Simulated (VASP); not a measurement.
Here is a VASP 6.6.1 calculation.

POSCAR

```
BePt
1.0
    3.0713910000      0.0000000000      0.0000000000
   -1.5356960000      2.6599040000      0.0000000000
    0.0000000000      0.0000000000      4.9876890000
Be Pt
2 2
Direct
    0.3333300000      0.6666700000      0.0000000000
    0.6666600000      0.3333300000      0.5000000000
    0.3333300000      0.6666700000      0.3775000000
    0.6666600000      0.3333300000      0.8775000000
```

INCAR.step1

```
SYSTEM = BePt
  PREC = Accurate
  ENCUT = 660
  ISMEAR = -4
  SIGMA = 0.1
  LREAL = .FALSE.
  LASPH = .TRUE.
  NELM = 120
  NBANDS = 20
  GGA = PE
  ALGO = Normal
  EDIFF = 1E-5
  LWAVE = .TRUE.
  LCHARG = .FALSE.
  GGA_COMPAT = .FALSE.
```

The input INCAR.step2:

```
SYSTEM = BePt
  PREC = Accurate
  ENCUT = 660
  EDIFF = 1E-6
  ISMEAR = -4
  SIGMA = 0.1
  LREAL = .FALSE.
  LASPH = .TRUE.
  NELM = 120
  ALGO = Normal
  ISIF = 2
  LWAVE = .FALSE.
  LCHARG = .FALSE.
  METAGGA = R2SCAN
  LMIXTAU = .TRUE.
  NBANDS = 20
  ISTART = 1
  GGA_COMPAT = .FALSE.
```

KPOINTS

```
Automatic mesh
0
G
  7 7 4
  0 0 0
```

Potentials or basis: VASP PAW PBE potentials, release 64 (Be, Pt).

Launch:

```sh
$ cat potpaw_PBE.64/Be/POTCAR potpaw_PBE.64/Pt/POTCAR > POTCAR
$ cp INCAR.step1 INCAR
$ mpirun -np 1 vasp_std > vasp.out
$ cp INCAR.step2 INCAR
$ mpirun -np 1 vasp_std > vasp.out
```

Question: Predict the largest force.

Answer: 0.169 eV/Å.

Question: Estimate the pressure.

Answer: 116.3 GPa.

Forces on the atoms (eV/Å):
```
Be   0.000  0.000  0.169
Be   0.000  0.000  0.169
Pt   0.000  0.000 -0.169
Pt   0.000  0.000 -0.169
```

Caveat: the cell stands under pressure; the PAW data sets were made with another functional, which shifts forces and pressure a little; tetrahedron occupations give inexact forces and stress in metals.

Cost: the r2SCAN single point behind this (4 atoms in its input) needed 3.4 min of wall time on one MPI rank of Intel Xeon 8481C. The host was shared, so the time is rough.
